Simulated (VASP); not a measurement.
Sn32Te33 (a cell with a defect):

```
Te Sn
1.0
    12.56900    0.00000    0.00000
     0.00000   12.56900    0.00000
     0.00000    0.00000   12.56900
Te Sn
33 32
Direct
  0.24942 0.00205 0.00339
  0.25000 0.00182 0.50394
  0.24974 0.50220 0.00369
  0.24871 0.50256 0.50523
  0.74993 0.00186 0.00397
  0.75146 0.00713 0.50551
  0.75168 0.50257 0.00040
  0.81472 0.43156 0.57013
  0.99972 0.25102 0.00177
  0.00529 0.24673 0.50155
  0.99989 0.75157 0.00169
  0.00171 0.75161 0.50178
  0.49902 0.25322 0.00295
  0.49554 0.25303 0.50486
  0.49952 0.75308 0.00295
  0.49682 0.75767 0.50322
  0.99971 0.00270 0.25267
  0.99921 0.00030 0.75308
  0.99621 0.50371 0.24691
  0.00151 0.50223 0.75551
  0.49894 0.00286 0.25299
  0.49875 0.00365 0.75366
  0.49343 0.50260 0.24709
  0.49177 0.50490 0.75024
  0.24952 0.25291 0.25276
  0.24817 0.25122 0.75341
  0.24820 0.75276 0.25375
  0.24718 0.75173 0.75410
  0.75172 0.25129 0.24793
  0.74790 0.24746 0.75820
  0.74837 0.75709 0.25115
  0.74719 0.75319 0.75692
  0.69959 0.56462 0.44811
  0.99379 0.99506 0.99592
  0.99717 0.00105 0.49621
  0.99582 0.49439 0.99444
  0.01525 0.50583 0.48419
  0.49244 0.99556 0.99626
  0.49337 0.99680 0.49596
  0.49244 0.49661 0.99544
  0.48226 0.49229 0.49382
  0.24178 0.24475 0.99526
  0.24279 0.24523 0.49466
  0.24439 0.74545 0.99844
  0.25134 0.74892 0.49962
  0.74108 0.24552 0.99548
  0.73019 0.23614 0.48264
  0.74548 0.74938 0.00613
  0.75984 0.77409 0.51573
  0.24237 0.99492 0.24622
  0.24208 0.99533 0.74765
  0.24229 0.49604 0.24641
  0.24017 0.49461 0.74920
  0.74197 0.99582 0.24722
  0.74248 0.00298 0.75094
  0.74121 0.48908 0.23268
  0.72819 0.50944 0.76828
  0.99404 0.24580 0.24435
  0.99177 0.24296 0.74475
  0.99147 0.74690 0.24589
  0.99403 0.74338 0.74817
  0.49031 0.24502 0.24376
  0.49123 0.24705 0.74700
  0.49199 0.74628 0.24646
  0.49133 0.74843 0.74596
```

Base run:

| Property | Result |
| --- | --- |
| Program | VASP 6.6.1 |
| Functional | PBEsol |
| Potentials or basis | VASP PAW PBE potentials, release 64 (Te, Sn_d) |
| Cutoff | 520 eV |
| k mesh | 1 × 1 × 1, shifted |
| Occupations | fermi-dirac, width 0.05 eV |
| Spin | no spin polarisation |

Its results: band gap on the k mesh 0.50 eV; pressure 1.9 GPa; largest force 0.174 eV/Å.

The run is repeated on the same cell with these changes: functional from PBEsol to r2SCAN. What comes out?

Band gap on the k mesh 0.62 eV; pressure 3.9 GPa; largest force 0.407 eV/Å.

Caveats: the PAW data sets were made with another functional, which shifts forces and pressure a little; spin-orbit coupling is left out, which moves the levels of the heavy elements.

A k mesh can miss the band edges.

Wall time of the runs with 65 atoms in the input: PBEsol single point, 5.4 min; r2SCAN single point, 13 min. They ran on one NVIDIA H100 GPU, with one MPI rank of AMD EPYC 7R13 (Zen 3). Launch command: `mpirun -np 1 vasp_std > vasp.out`. The times give a sense of scale, and aren't a controlled comparison. The hosts and some GPUs were shared with other jobs, which can slow a run.
